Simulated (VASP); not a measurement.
# Si8H3F in VASP: a series of runs, part 2 of 2

VASP 6.6.1.

**3. Single point, LDA**

Input file INCAR:

```
ALGO = Normal
EDIFF = 1E-6
ENCUT = 1010
GGA = CA
GGA_COMPAT = F
ISIF = 2
ISMEAR = -1
LASPH = T
LCHARG = F
LREAL = Auto
LWAVE = F
NBANDS = 60
NELM = 120
NELMDL = -8
PREC = Accurate
SIGMA = 0.05
```

Input file KPOINTS:

```
k-points
0
Gamma
  2 2 1
```

Input file POSCAR:

```
Si8H3F
1.0
    7.6791800000      0.0000000000      0.0000000000
    3.8395900000      6.6503650000      0.0000000000
    0.0000000000      0.0000000000     19.8687650000
H Si F
6 16 2
Direct
    0.1666668792      0.1666675438      0.0503302545
    0.6666681814      0.1666675438      0.0503302545
    0.1666662146      0.6666701752      0.0503302545
    0.6666675168      0.6666701752      0.0503302545
    0.0034296944      0.4945743579      0.3984293941
    0.5013852833      0.4951758287      0.3985904509
    0.1666668792      0.1666675438      0.1258256364
    0.6666681814      0.1666675438      0.1258256364
    0.1666662146      0.6666701752      0.1258256364
    0.6666675168      0.6666701752      0.1258256364
   -0.1662951139      0.3325381389      0.1645044370
    0.3335347402      0.3329591684      0.1644692058
   -0.1673717365      0.8355781976      0.1649624423
    0.3317585515      0.8356533814      0.1649876074
   -0.1675747140      0.3350192057      0.2821765721
    0.3328711079      0.3343124776      0.2818041282
   -0.1658212912      0.8307062845      0.2847736133
    0.3350690115      0.8307513948      0.2848390426
    0.0000361172     -0.0001503677      0.3089623336
    0.4999165854      0.0001954780      0.3093196784
    0.0017172668      0.4972960131      0.3207144480
    0.5008510441      0.4974163072      0.3208100755
   -0.0193720121      0.0269458894      0.4969860985
    0.1398873552     -0.1898692779      0.5014302600
```

Potentials or basis: VASP PAW LDA potentials, release 64 (H_h, Si, F_h).

Started as:

```sh
$ cat potpaw_LDA.64/H_h/POTCAR potpaw_LDA.64/Si/POTCAR potpaw_LDA.64/F_h/POTCAR > POTCAR
$ mpirun -np 1 vasp_std > vasp.out
```

OUTCAR:

```text
EDIFF = 1E-6
   ENCUT = 1010
   GGA = CA
   ISIF = 2
   ISMEAR = -1
   LASPH = T
   LREAL = Auto
   NELM = 120
   NELMDL = -8
   PREC = Accurate

 ion  position               nearest neighbor table
   1  0.167  0.167  0.050-   7 1.50
   2  0.667  0.167  0.050-   8 1.50
   3  0.167  0.667  0.050-   9 1.50
   4  0.667  0.667  0.050-  10 1.50
   5  0.003  0.495  0.398-  21 1.54
   6  0.501  0.495  0.399-  22 1.55
   7  0.167  0.167  0.126-   1 1.50  14 2.33  11 2.34  12 2.34
   8  0.667  0.167  0.126-   2 1.50  13 2.34  11 2.34  12 2.34
   9  0.167  0.667  0.126-   3 1.50  12 2.35  13 2.35  14 2.35
  10  0.667  0.667  0.126-   4 1.50  11 2.35  13 2.36  14 2.36
  11  0.834  0.333  0.165-  15 2.34   8 2.34   7 2.34  10 2.35
  12  0.334  0.333  0.164-  16 2.33   8 2.34   7 2.34   9 2.35
  13  0.833  0.836  0.165-   8 2.34   9 2.35  10 2.36  17 2.38
  14  0.332  0.836  0.165-   7 2.33   9 2.35  10 2.36  18 2.38
  15  0.832  0.335  0.282-  19 2.29  21 2.33  22 2.34  11 2.34
  16  0.333  0.334  0.282-  20 2.29  12 2.33  21 2.33  22 2.33
  17  0.834  0.831  0.285-  20 2.28  19 2.28  21 2.33  13 2.38
  18  0.335  0.831  0.285-  20 2.28  19 2.28  22 2.33  14 2.38
  19  0.000  1.000  0.309-  18 2.28  17 2.28  15 2.29
  20  0.500  0.000  0.309-  18 2.28  17 2.28  16 2.29
  21  0.002  0.497  0.321-   5 1.54  17 2.33  16 2.33  15 2.33
  22  0.501  0.497  0.321-   6 1.55  18 2.33  16 2.33  15 2.34
  23  0.981  0.027  0.497-  24 1.50
  24  0.140  0.810  0.501-  23 1.50

  LATTYP: Found a hexagonal cell.
 ALAT       =     7.6791800344
 C/A-ratio  =     2.5873550185

  Lattice vectors:

 A1 = (  -3.8395900000,  -6.6503650000,   0.0000000000)
 A2 = (   7.6791800000,   0.0000000000,   0.0000000000)
 A3 = (   0.0000000000,   0.0000000000,  19.8687650000)

Analysis of symmetry for initial positions (statically):
=====================================================================
 Subroutine PRICEL returns:
 Original cell was already a primitive cell.

 Routine SETGRP: Setting up the symmetry group for a
 hexagonal supercell.

 Subroutine GETGRP returns: Found  1 space group operations
 (whereof  1 operations were pure point group operations)
 out of a pool of 24 trial point group operations.

The static configuration has the point symmetry C_1 .

Analysis of symmetry for dynamics (positions and initial velocities):
=====================================================================
 Subroutine PRICEL returns:
 Original cell was already a primitive cell.

 Routine SETGRP: Setting up the symmetry group for a
 hexagonal supercell.

 Subroutine GETGRP returns: Found  1 space group operations
 (whereof  1 operations were pure point group operations)
 out of a pool of 24 trial point group operations.

The dynamic configuration has the point symmetry C_1 .

 Subroutine INISYM returns: Found  1 space group operations
 (whereof  1 operations are pure point group operations),
 and found     1 'primitive' translations

----------------------------------------------------------------------------------------

                                     Primitive cell

[... 85 lines left out ...]
 ===========================================

 Found      4 irreducible k-points:

 Following reciprocal coordinates:
            Coordinates               Weight
  0.000000  0.000000  0.000000      1.000000
  0.500000  0.000000  0.000000      1.000000
  0.500000  0.500000  0.000000      1.000000
  0.000000  0.500000  0.000000      1.000000
   k-points           NKPTS =      4   k-points in BZ     NKDIM =      4   number of bands    NBANDS=     60
   number of dos      NEDOS =    301   number of ions     NIONS =     24
   total plane-waves  NPLWV = ******
   dimension x,y,z NGX =    80 NGY =   80 NGZ =  210
   dimension x,y,z NGXF=   160 NGYF=  160 NGZF=  420
   ions per type =               6  16   2
   NGX,Y,Z   is equivalent  to a cutoff of  17.32, 17.32, 17.57 a.u.
   NGXF,Y,Z  is equivalent  to a cutoff of  34.64, 34.64, 35.14 a.u.
 SYSTEM =  unknown system
   PREC   = accura    normal or accurate (medium, high low for compatibility)
   ISTART =      0    job   : 0-new  1-cont  2-samecut
   ICHARG =      2    charge: 1-file 2-atom 10-const
   ISPIN  =      1    spin polarized calculation?
   LNONCOLLINEAR =      F non collinear calculations
   LSORBIT =      F    spin-orbit coupling
   LASPH  =      T    aspherical Exc in radial PAW
   ENCUT  = 1010.0 eV  74.23 Ry    8.62 a.u.  19.90 19.90 51.49*2*pi/ulx,y,z
   NELM   =    120;   NELMIN=  2; NELMDL= -8     # of ELM steps
   EDIFF  = 0.1E-05   stopping-criterion for ELM
   LREAL  =      T    real-space projection
   EDIFFG = 0.1E-04   stopping-criterion for IOM
   NSW    =      0    number of steps for IOM
   IBRION =     -1    ionic relax: 0-MD 1-quasi-New 2-CG
   NFREE  =      0    steps in history (QN), initial steepest desc. (CG)
   ISIF   =      2    stress and relaxation
   ISYM   =      2    0-nonsym 1-usesym 2-fastsym
   POTIM  = 0.5000    time-step for ionic-motion
   TEBEG  =    0.0;   TEEND  =   0.0 temperature during run
   PSTRESS=    0.0 pullay stress
   NELECT =      84.0000    total number of electrons
   NUPDOWN=      -1.0000    fix difference up-down
   EMIN   =  10.00;   EMAX   =-10.00  energy-range for DOS
   EFERMI =   0.00;   METHOD = LEGACY
   ISMEAR =    -1;   SIGMA  =   0.05  broadening in eV -4-tet -1-fermi 0-gaus
   EFERMI_NEDOS =   21; number of points for ismear=-14 and -15
   IALGO  =     38    algorithm
   IMIX   =      4    mixing-type and parameters
     AMIX     =   0.40;   BMIX     =  1.00
     AMIX_MAG =   1.60;   BMIX_MAG =  1.00
  volume/ion in A,a.u.               =      42.28       285.31
  Fermi-wavevector in a.u.,A,eV,Ry     =   0.713495  1.348310  6.926385  0.509075
  Thomas-Fermi vector in A             =   1.801148
   LORBIT       =      0    0 simple, 1 ext, 2 COOP (PROOUT), +10 PAW based schemes
   GGA     = CA    functional components
   LHFCALC =     F    Hartree Fock is set to
   AEXX    =    0.0000 exact exchange contribution
   IVDW    =     0    specifies the selected vdW correction
   LEPSILON=     F    determine dielectric tensor
   LRPA    =     F    only Hartree local field effects (RPA)
 non-spin polarized calculation
  energy-cutoff  :     1010.00
  volume of cell :     1014.68
 maximum number of plane-waves:     73954
 NGX is ok and might be reduce to    80

 number of electron      83.9999999 magnetization

 Free energy of the ion-electron system (eV)
  ---------------------------------------------------
  ext. energy  EPLUGINS =         0.00000000
  ---------------------------------------------------
  free energy    TOTEN  =      -115.63557462 eV

  energy without entropy =     -115.51006114  energy(sigma->0) =     -115.57281788

 E-fermi :  -1.5191     XC(G=0):  -4.2791

 val. band max:       -1.6091794029   @ k =   0.0000   0.5000   0.0000
 cond. band min:      -1.5173657405   @ k =   0.0000   0.0000   0.0000
 fundamental gap:      0.0918136623
 Fermi energy:        -1.5190584298

 k-point     1 :       0.0000    0.0000    0.0000
  band No.  band energies     occupation
      1     -27.0039      2.00000
      2     -22.1136      2.00000
      3     -13.3869      2.00000
      4     -12.1687      2.00000
      5     -11.1904      2.00000
      6     -11.1781      2.00000
[... 217 lines left out ...]
     53       1.7198      0.00000
     54       1.7966      0.00000
 [bands above 54 left out]

------------------------ aborting loop because EDIFF is reached ----------------------------------------

  FORCE on cell =-STRESS in cart. coord.  units (eV):
  Direction    XX          YY          ZZ          XY          YZ          ZX
  --------------------------------------------------------------------------------------
  -------------------------------------------------------------------------------------
  Total        0.8374944      1.9465549     -4.5707729     -0.2556083     -0.7141691      0.0434538
  in kB        1.3223953      3.0735907     -7.2172047     -0.4036029     -1.1276658      0.0686132
  external PRESSURE =      -0.9404062 kB  Pullay stress =       0.0000000 kB

 VOLUME and BASIS-vectors are now :
 -----------------------------------------------------------------------------
  energy-cutoff  :     1010.00
  volume of cell :     1014.68
      direct lattice vectors                 reciprocal lattice vectors
     7.679180000  0.000000000  0.000000000     0.130222237 -0.075183843  0.000000000
     3.839590000  6.650365000  0.000000000     0.000000000  0.150367687  0.000000000
     0.000000000  0.000000000 19.868765000     0.000000000  0.000000000  0.050330255

 POSITION                                       TOTAL-FORCE (eV/Angst)
 -----------------------------------------------------------------------------------
      1.91980      1.10840      1.00000        -0.003501     -0.025881     -0.045224
      5.75940      1.10840      1.00000         0.002355     -0.025774     -0.045416
      3.83960      4.43360      1.00000         0.000525      0.021818     -0.107742
      7.67920      4.43360      1.00000        -0.001684      0.020764     -0.105582
      1.92530      3.28910      7.91630        -0.000998      0.017826     -0.631603
      5.75150      3.29310      7.91950         0.000210      0.018308     -0.640806
[... 16 lines left out ...]
      7.63388      0.17920      9.87450        -0.180998      0.666768     -0.195293
      4.18479      5.38766      9.96280         0.187691     -0.691243     -0.013961
 -----------------------------------------------------------------------------------
    total drift:                                0.010622      0.010077     -0.035041

  FREE ENERGIE OF THE ION-ELECTRON SYSTEM (eV)
  ---------------------------------------------------
  free  energy   TOTEN  =      -115.6355746227 eV

  energy  without entropy=     -115.5100611367  energy(sigma->0) =     -115.57281788
```

Wall time 45 min (1 thread of Intel Xeon Platinum 8259CL at 2.50GHz (Skylake/Cascade Lake), shared host); peak memory 1.8 GiB.

Results:

* Free energy: -115.6356 eV
* Largest force: 0.783 eV/Å
* Band gap on the k mesh: zero (bands 42 and 43 overlap by 0.04 eV)

Forces on the atoms (eV/Å):
```
H   -0.004 -0.026 -0.045
H    0.002 -0.026 -0.045
H    0.001  0.022 -0.108
H   -0.002  0.021 -0.106
H   -0.001  0.018 -0.632
H    0.000  0.018 -0.641
Si   0.006  0.074  0.419
Si  -0.008  0.070  0.416
Si   0.000  0.051  0.309
Si  -0.001  0.065  0.374
Si   0.003  0.106 -0.226
Si  -0.001  0.101 -0.255
Si  -0.010 -0.157 -0.073
Si   0.010 -0.157 -0.071
Si   0.000  0.119 -0.108
Si   0.000  0.125 -0.109
Si   0.017 -0.137 -0.321
Si  -0.016 -0.135 -0.317
Si  -0.002  0.015  0.084
Si   0.001  0.015  0.120
Si   0.003 -0.077  0.765
Si  -0.005 -0.080  0.778
F   -0.181  0.667 -0.195
F    0.188 -0.691 -0.014
```

Levels at points of the mesh, in eV from the Fermi level:
| k point | band 38 | band 39 | band 40 | band 41 | band 42 | band 43 | band 44 | band 45 |
| --- | --- | --- | --- | --- | --- | --- | --- | --- |
| (0.00, 0.00, 0.00) | -1.33 | -1.31 | -0.59 | -0.55 | -0.35 | 0.00 | 0.11 | 0.70 |
| (0.50, 0.00, 0.00) | -2.22 | -2.22 | -1.35 | -1.34 | 0.03 | 0.05 | 0.11 | 1.33 |
| (0.50, 0.50, 0.00) | -2.22 | -2.22 | -1.35 | -1.34 | 0.04 | 0.05 | 0.12 | 1.33 |
| (0.00, 0.50, 0.00) | -2.19 | -2.11 | -1.36 | -1.30 | -0.09 | 0.08 | 0.19 | 1.20 |

Caveat: the k points lie up to 0.47 Å⁻¹ apart; there is no dipole correction, which matters where the two faces differ.

The gap in the log of VASP goes by the Fermi energy; the results here count the filled bands.